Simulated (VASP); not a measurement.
Input of a VASP 6.6.1 run:

The input POSCAR:

```
PbS
1.0
    0.0000000000      2.9391499124      2.9391499124
    2.9391499124      0.0000000000      2.9391499124
    2.9391499124      2.9391499124      0.0000000000
Pb S
1 1
Direct
    0.0000000000      0.0000000000      0.0000000000
    0.5000000000      0.5000000000      0.5000000000
```

File INCAR.step1:

```
PREC     = Accurate       # precision mode
ENCUT    = 550            # plane-wave cutoff, eV
ISMEAR   = 0              # smearing method
SIGMA    = 0.01           # smearing width, eV
LREAL    = F              # projectors in reciprocal space
LASPH    = T              # aspherical terms in the spheres
NELM     = 120            # most SCF steps
NBANDS   = 17             # bands
GGA      = PE             # functional
ALGO     = Normal         # electronic algorithm
EDIFF    = 1E-5           # SCF threshold, eV
LWAVE    = T              # write WAVECAR
LCHARG   = F              # write CHGCAR
GGA_COMPAT= F
```

The input INCAR.step2:

```
PREC     = Accurate       # precision mode
ENCUT    = 550            # plane-wave cutoff, eV
EDIFF    = 1E-6           # SCF threshold, eV
ISMEAR   = 0              # smearing method
SIGMA    = 0.01           # smearing width, eV
LREAL    = F              # projectors in reciprocal space
LASPH    = T              # aspherical terms in the spheres
NELM     = 120            # most SCF steps
ALGO     = Normal         # electronic algorithm
ISIF     = 2              # what is computed and relaxed
LWAVE    = F              # write WAVECAR
LCHARG   = F              # write CHGCAR
METAGGA  = R2SCAN         # meta-GGA
LMIXTAU  = T            
NBANDS   = 17             # bands
ISTART   = 1            
GGA_COMPAT= F
```

KPOINTS

```
regular mesh
0
Gamma
  6 6 6
```

Potentials or basis: VASP PAW PBE potentials, release 64 (Pb_d, S).

Launch:

```bash
$ cat potpaw_PBE.64/Pb_d/POTCAR potpaw_PBE.64/S/POTCAR > POTCAR
$ cp INCAR.step1 INCAR
$ mpirun -np 1 vasp_std > vasp.out
$ cp INCAR.step2 INCAR
$ mpirun -np 1 vasp_std > vasp.out
```

Estimate the pressure.

3.1 GPa.

What does it give for the band gap on the k mesh?

0.51 eV.

Caveat: the cell stands under pressure; the PAW data sets were made with another functional, which shifts forces and pressure a little; spin-orbit coupling is left out, which moves the levels of the heavy elements. A k mesh can miss the band edges.

The r2SCAN single point behind this (2 atoms in its input) needed 63 s on one MPI rank of Intel Xeon 8481C. The host was shared with other jobs.
